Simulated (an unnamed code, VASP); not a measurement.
One calculation of YZr2, two programs

```
CELL_PARAMETERS angstrom
0.00000 4.30449 4.30449
4.30449 0.00000 4.30449
4.30449 4.30449 0.00000
ATOMIC_POSITIONS crystal
Y 0.50000 0.50000 0.50000
Y 0.75000 0.75000 0.75000
Zr 0.12500 0.12500 0.12500
Zr 0.62500 0.12500 0.12500
Zr 0.12500 0.12500 0.62500
Zr 0.12500 0.62500 0.12500
```

Alike in both runs: functional PBE; k mesh 8 × 8 × 8; occupations gaussian, width 0.1 eV; no spin polarisation.

The unnamed code relaxed the structure, and its values are those at the end. VASP's run is a single point on that final structure, the one shown.

|  | VASP | unnamed code |
| --- | --- | --- |
| version | VASP 6.6.1 | unnamed code |
| potentials or method | VASP PAW PBE potentials, release 64 (Y_sv, Zr_sv) | scalar-relativistic, plane waves, PAW |
| plane-wave cutoff (eV) | 520 | 420 |
| valence electrons in the cell | 70 | 70 |

|  | VASP | unnamed code | unnamed code less VASP |
| --- | --- | --- | --- |
| gap on the k mesh at the Fermi level (eV) | none | none | - |
| pressure (GPa) | 0.0 | 0.0 | +0.04 |

A gap of «none» marks a metal or a gap that the smearing closes. The functional is the same, so the differences come from potentials, cutoffs and numerics.

How long it took:

- unnamed code: 54 s of wall time on 1 thread of an Arm Neoverse V1, started by `dft run input.yaml --threads 1 --pin off --max-ram 2560MiB --backend cpu --events-out ev --progress --plain --runs-dir out`.

Each run was timed once on a shared host, so it is rough. The unnamed code's time covers its whole relaxation, of 4 steps. The unnamed code was a development build.
